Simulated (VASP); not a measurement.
# MoS2 in VASP: single point with HSE06

Aim: the single point of MoS2 with HSE06.

All numbers are computed with VASP 6.6.1; they aren't measurements. Logs are shortened: lines on timing, memory, paths and dates and some standing lists are left out, and cuts for length are marked.

## (1) The cell of the first run

The cell holds a slab with vacuum, 3 atoms: a = 3.157 Å, b = 3.157 Å, c = 24.520 Å, α = 90.00°, β = 90.00°, γ = 120.00°.

## (2) Single point, HSE06

The input, POSCAR:

```
MoS2
1.0
    3.1573225938      0.0000000000      0.0000000000
   -1.5786612969      2.7343215741      0.0000000000
    0.0000000000      0.0000000000     24.5200000000
S Mo
2 1
Direct
    0.6666666667      0.3333333333      0.3131318488
    0.6666666667      0.3333333333      0.4395372751
    0.3333333333      0.6666666667      0.3763278058
```

The input, INCAR.step1:

```
  PREC = Accurate
  ENCUT = 400
  EDIFF = 1E-5
  ISMEAR = 0
  SIGMA = 0.04
  LREAL = F
  LASPH = T
  NELM = 120
  ALGO = Normal
  ISIF = 2
  LWAVE = T
  LCHARG = F
  LDIPOL = T
  IDIPOL = 3
  DIPOL = 0.5 0.5 0.376
  GGA = PE
  NBANDS = 20
  GGA_COMPAT = F
  NELMDL = -8
```

The input, INCAR.step2:

```
  PREC = Accurate
  ENCUT = 400
  EDIFF = 1E-6
  ISMEAR = 0
  SIGMA = 0.04
  LREAL = F
  LASPH = T
  NELM = 120
  ALGO = Normal
  ISIF = 2
  LWAVE = F
  LCHARG = F
  LDIPOL = T
  IDIPOL = 3
  DIPOL = 0.5 0.5 0.376
  GGA = PE
  LHFCALC = T
  HFSCREEN = 0.2079
  PRECFOCK = Normal
  ISTART = 1
  NBANDS = 20
  GGA_COMPAT = F
```

The input, KPOINTS:

```
regular mesh
0
Gamma
  6 6 1
```

Potentials or basis: VASP PAW PBE potentials, release 64 (S, Mo_sv).

Launch:

```bash
> cat potpaw_PBE.64/S/POTCAR potpaw_PBE.64/Mo_sv/POTCAR > POTCAR
> cp INCAR.step1 INCAR
> mpirun -np 1 vasp_std > vasp.out
> cp INCAR.step2 INCAR
> mpirun -np 1 vasp_std > vasp.out
```

OUTCAR:

```text
PREC = Accurate
   ENCUT = 400
   EDIFF = 1E-6
   ISMEAR = 0
   LREAL = F
   LASPH = T
   NELM = 120
   ISIF = 2
   GGA = PE
   LHFCALC = T
   HFSCREEN = 0.2079
   PRECFOCK = Normal
   ISTART = 1

 ion  position               nearest neighbor table
   1  0.667  0.333  0.313-   3 2.39   3 2.39   3 2.39
   2  0.667  0.333  0.440-   3 2.39   3 2.39   3 2.39
   3  0.333  0.667  0.376-   1 2.39   1 2.39   1 2.39   2 2.39   2 2.39   2 2.39

  LATTYP: Found a hexagonal cell.
 ALAT       =     3.1573225938
 C/A-ratio  =     7.7660737133

  Lattice vectors:

 A1 = (   3.1573225938,   0.0000000000,   0.0000000000)
 A2 = (  -1.5786612969,   2.7343215741,   0.0000000000)
 A3 = (   0.0000000000,   0.0000000000,  24.5200000000)

Analysis of symmetry for initial positions (statically):
=====================================================================
 Subroutine PRICEL returns:
 Original cell was already a primitive cell.

 Routine SETGRP: Setting up the symmetry group for a
 hexagonal supercell.

 Subroutine GETGRP returns: Found  6 space group operations
 (whereof  6 operations were pure point group operations)
 out of a pool of 24 trial point group operations.

The static configuration has the point symmetry C_3v.

Analysis of symmetry for dynamics (positions and initial velocities):
=====================================================================
 Subroutine PRICEL returns:
 Original cell was already a primitive cell.

 Routine SETGRP: Setting up the symmetry group for a
 hexagonal supercell.

 Subroutine GETGRP returns: Found  6 space group operations
 (whereof  6 operations were pure point group operations)
 out of a pool of 24 trial point group operations.

The dynamic configuration has the point symmetry C_3v.

 Subroutine INISYM returns: Found  6 space group operations
 (whereof  6 operations are pure point group operations),
 and found     1 'primitive' translations

----------------------------------------------------------------------------------------

                                     Primitive cell

  volume of cell :     211.6845

  direct lattice vectors                    reciprocal lattice vectors
     3.157322594  0.000000000  0.000000000     0.316724050  0.182860716  0.000000000
    -1.578661297  2.734321574  0.000000000     0.000000000  0.365721431  0.000000000
     0.000000000  0.000000000 24.520000000     0.000000000  0.000000000  0.040783034

  length of vectors
     3.157322594  3.157322594 24.520000000     0.365721431  0.365721431  0.040783034

  position of ions in fractional coordinates (direct lattice)
     0.666666667  0.333333333  0.313131849
     0.666666667  0.333333333  0.439537275
     0.333333333  0.666666667  0.376327806

  ion indices of the primitive-cell ions
   primitive index   ion index
                 1           1
                 2           2
                 3           3

----------------------------------------------------------------------------------------

 KPOINTS: regular mesh

Automatic generation of k-mesh.
 Grid dimensions read from file:
 generate k-points for:    6    6    1

 Generating k-lattice:

  Cartesian coordinates                     Fractional coordinates (reciprocal lattice)
     0.052787342  0.030476786  0.000000000     0.166666667  0.000000000  0.000000000
     0.000000000  0.060953572  0.000000000     0.000000000  0.166666667  0.000000000
     0.000000000  0.000000000  0.040783034     0.000000000  0.000000000  1.000000000

  Length of vectors
     0.060953572  0.060953572  0.040783034

  Shift w.r.t. Gamma in fractional coordinates (k-lattice)
     0.000000000  0.000000000  0.000000000

 Subroutine IBZKPT returns following result:
 ===========================================

 Found      7 irreducible k-points:

 Following reciprocal coordinates:
            Coordinates               Weight
  0.000000  0.000000  0.000000      1.000000
  0.166667  0.000000  0.000000      6.000000
  0.333333  0.000000  0.000000      6.000000
  0.500000  0.000000  0.000000      3.000000
  0.166667  0.166667  0.000000      6.000000
  0.333333  0.166667  0.000000     12.000000
  0.333333  0.333333  0.000000      2.000000
   k-points           NKPTS =      7   k-points in BZ     NKDIM =     36   number of bands    NBANDS=     20
   number of dos      NEDOS =    301   number of ions     NIONS =      3
   total plane-waves  NPLWV =  92160
   dimension x,y,z NGX =    24 NGY =   24 NGZ =  160
   dimension x,y,z NGXF=    48 NGYF=   48 NGZF=  320
   ions per type =               2   1
   NGX,Y,Z   is equivalent  to a cutoff of  12.64, 12.64, 10.85 a.u.
   NGXF,Y,Z  is equivalent  to a cutoff of  25.27, 25.27, 21.70 a.u.
 SYSTEM =  unknown system
   PREC   = accura    normal or accurate (medium, high low for compatibility)
   ISTART =      1    job   : 0-new  1-cont  2-samecut
   ICHARG =      0    charge: 1-file 2-atom 10-const
   ISPIN  =      1    spin polarized calculation?
   LNONCOLLINEAR =      F non collinear calculations
   LSORBIT =      F    spin-orbit coupling
   LASPH  =      T    aspherical Exc in radial PAW
   ENCUT  =  400.0 eV  29.40 Ry    5.42 a.u.   5.15  5.15 39.99*2*pi/ulx,y,z
   NELM   =    120;   NELMIN=  2; NELMDL=  0     # of ELM steps
   EDIFF  = 0.1E-05   stopping-criterion for ELM
   LREAL  =      F    real-space projection
   EDIFFG = 0.1E-04   stopping-criterion for IOM
   NSW    =      0    number of steps for IOM
   IBRION =     -1    ionic relax: 0-MD 1-quasi-New 2-CG
   NFREE  =      0    steps in history (QN), initial steepest desc. (CG)
   ISIF   =      2    stress and relaxation
   ISYM   =      3    0-nonsym 1-usesym 2-fastsym
   POTIM  = 0.5000    time-step for ionic-motion
   TEBEG  =    0.0;   TEEND  =   0.0 temperature during run
   PSTRESS=    0.0 pullay stress
   NELECT =      26.0000    total number of electrons
   NUPDOWN=      -1.0000    fix difference up-down
   EMIN   =  10.00;   EMAX   =-10.00  energy-range for DOS
   EFERMI =   0.00;   METHOD = LEGACY
   ISMEAR =     0;   SIGMA  =   0.04  broadening in eV -4-tet -1-fermi 0-gaus
   EFERMI_NEDOS =   21; number of points for ismear=-14 and -15
   IALGO  =     38    algorithm
   IMIX   =      1    mixing-type and parameters
     AMIX     =   0.40;   BMIX     =  1.00
     AMIX_MAG =   1.60;   BMIX_MAG =  1.00
  volume/ion in A,a.u.               =      70.56       476.17
  Fermi-wavevector in a.u.,A,eV,Ry     =   0.813772  1.537807  9.010125  0.662225
  Thomas-Fermi vector in A             =   1.923558
   LORBIT       =      0    0 simple, 1 ext, 2 COOP (PROOUT), +10 PAW based schemes
   GGA     = PE    functional components
   LHFCALC =     T    Hartree Fock is set to
   PRECFOCK=normal    Normal, Fast or Accurate (Low or Medium for compatibility)
   ENCUT4O =  -1.0   cutoff for four orbital integrals eV
   NKREDX  =     1    reduce k-point grid by
   NKREDY  =     1    reduce k-point grid by
   NKREDZ  =     1    reduce k-point grid by
   AEXX    =    0.2500 exact exchange contribution
   HFSCREEN=    0.2079 screening length (either q_TF or 0.3 A-1)
   HFSCREENC=   0.2079 screening length for correlation (either q_TF or 0.3 A-1)
   ENCUTFOCK=  -1.0 apply spherical cutoff to Coloumb kernel
   IVDW    =     0    specifies the selected vdW correction
   LEPSILON=     F    determine dielectric tensor
   LRPA    =     F    only Hartree local field effects (RPA)
 non-spin polarized calculation
 Gauss-broadening in eV      SIGMA  =   0.04
  energy-cutoff  :      400.00
  volume of cell :      211.68
 maximum number of plane-waves:      3870
 NGX is ok and might be reduce to    24
  NGX = 16; NGY = 16; NGZ =126

 number of electron      25.9999998 magnetization

 dipolmoment           0.000000      0.000000     -0.000000 electrons x Angstroem

 Free energy of the ion-electron system (eV)
  ---------------------------------------------------
  ext. energy  EPLUGINS =         0.00000000
  ---------------------------------------------------
  free energy    TOTEN  =       -26.17808909 eV

  energy without entropy =      -26.17808909  energy(sigma->0) =      -26.17808909

 E-fermi :  -2.8175     XC(G=0):  -2.5786

 val. band max:       -3.1098828185   @ k =   0.3333   0.3333   0.0000
 cond. band min:      -0.8995535314   @ k =   0.3333   0.3333   0.0000
 fundamental gap:      2.2103292871
 Fermi energy:        -2.8174511097

 k-point     1 :       0.0000    0.0000    0.0000
  band No.  band energies     occupation
      1     -67.9524      2.00000
      2     -40.7023      2.00000
      3     -40.4276      2.00000
      4     -40.4276      2.00000
      5     -18.9304      2.00000
      6     -17.4190      2.00000
[... 12 lines left out ...]
     19       3.0498      0.00000
     20       3.4870      0.00000

 k-point     2 :       0.1667    0.0000    0.0000
  band No.  band energies     occupation
      1     -67.9399      2.00000
      2     -40.6778      2.00000
      3     -40.5534      2.00000
      4     -40.4561      2.00000
      5     -18.4768      2.00000
      6     -17.2419      2.00000
[... 12 lines left out ...]
     19       3.6028      0.00000
     20       4.0636      0.00000

 k-point     3 :       0.3333    0.0000    0.0000
  band No.  band energies     occupation
      1     -67.9148      2.00000
      2     -40.7988      2.00000
      3     -40.6279      2.00000
      4     -40.5130      2.00000
      5     -17.4235      2.00000
      6     -16.8379      2.00000
[... 12 lines left out ...]
     19       5.0296      0.00000
     20       5.6402      0.00000

 k-point     4 :       0.5000    0.0000    0.0000
  band No.  band energies     occupation
      1     -67.9022      2.00000
      2     -40.9183      2.00000
      3     -40.6026      2.00000
      4     -40.5414      2.00000
      5     -16.7728      2.00000
      6     -16.6016      2.00000
[... 12 lines left out ...]
     19       5.7535      0.00000
     20       6.1939      0.00000

 k-point     5 :       0.1667    0.1667    0.0000
  band No.  band energies     occupation
      1     -67.9211      2.00000
      2     -40.7150      2.00000
      3     -40.6404      2.00000
      4     -40.5227      2.00000
      5     -17.7137      2.00000
      6     -16.9423      2.00000
[... 12 lines left out ...]
     19       4.6491      0.00000
     20       5.1489      0.00000

 k-point     6 :       0.3333    0.1667    0.0000
  band No.  band energies     occupation
      1     -67.9022      2.00000
      2     -40.8563      2.00000
      3     -40.6055      2.00000
      4     -40.6028      2.00000
      5     -16.7953      2.00000
      6     -16.5806      2.00000
[... 12 lines left out ...]
     19       6.3452      0.00000
     20       6.4017      0.00000

 k-point     7 :       0.3333    0.3333    0.0000
  band No.  band energies     occupation
      1     -67.8959      2.00000
      2     -40.7882      2.00000
      3     -40.7491      2.00000
      4     -40.5905      2.00000
      5     -16.4595      2.00000
      6     -16.4188      2.00000
[... 12 lines left out ...]
     19       5.5144      0.00000
     20       7.4425      0.00000

------------------------ aborting loop because EDIFF is reached ----------------------------------------

 vacuum level on the upper side and lower side of the slab       (xc-potential included)         0.000         0.000

  FORCE on cell =-STRESS in cart. coord.  units (eV):
  Direction    XX          YY          ZZ          XY          YZ          ZX
  --------------------------------------------------------------------------------------
  -------------------------------------------------------------------------------------
  Total       -0.4644617     -0.4644617     -0.4829775      0.0000000      0.0000000      0.0000000
  in kB       -3.5153736     -3.5153736     -3.6555141      0.0000000      0.0000000      0.0000000
  external PRESSURE =      -3.5620871 kB  Pullay stress =       0.0000000 kB

 VOLUME and BASIS-vectors are now :
 -----------------------------------------------------------------------------
  energy-cutoff  :      400.00
  volume of cell :      211.68
      direct lattice vectors                 reciprocal lattice vectors
     3.157322594  0.000000000  0.000000000     0.316724050  0.182860716  0.000000000
    -1.578661297  2.734321574  0.000000000     0.000000000  0.365721431  0.000000000
     0.000000000  0.000000000 24.520000000     0.000000000  0.000000000  0.040783034

 POSITION                                       TOTAL-FORCE (eV/Angst)
 -----------------------------------------------------------------------------------
      1.57866      0.91144      7.67799        -0.000000      0.000000      0.113449
      1.57866      0.91144     10.77745        -0.000000      0.000000     -0.119091
     -0.00000      1.82288      9.22756         0.000000      0.000000      0.005642
 -----------------------------------------------------------------------------------
    total drift:                               -0.000000      0.000000      0.000059

  FREE ENERGIE OF THE ION-ELECTRON SYSTEM (eV)
  ---------------------------------------------------
  free  energy   TOTEN  =       -26.1780890877 eV

  energy  without entropy=      -26.1780890877  energy(sigma->0) =      -26.17808909

 vacuum level on the upper side and lower side of the slab         3.223         3.223
```

It took 20 min on 1 thread of AMD EPYC 7R43 (Zen 3), shared host; peak memory 0.38 GiB.

Results:

```
Free energy            : -26.1781 eV
Largest force          : 0.119 eV/Å
Band gap on the k mesh : 2.21 eV
```

Forces on the atoms (eV/Å):
```
S    0.000  0.000  0.113
S    0.000  0.000 -0.119
Mo   0.000  0.000  0.006
```

Caveat: the PAW data sets were made with another functional, which shifts forces and pressure a little.
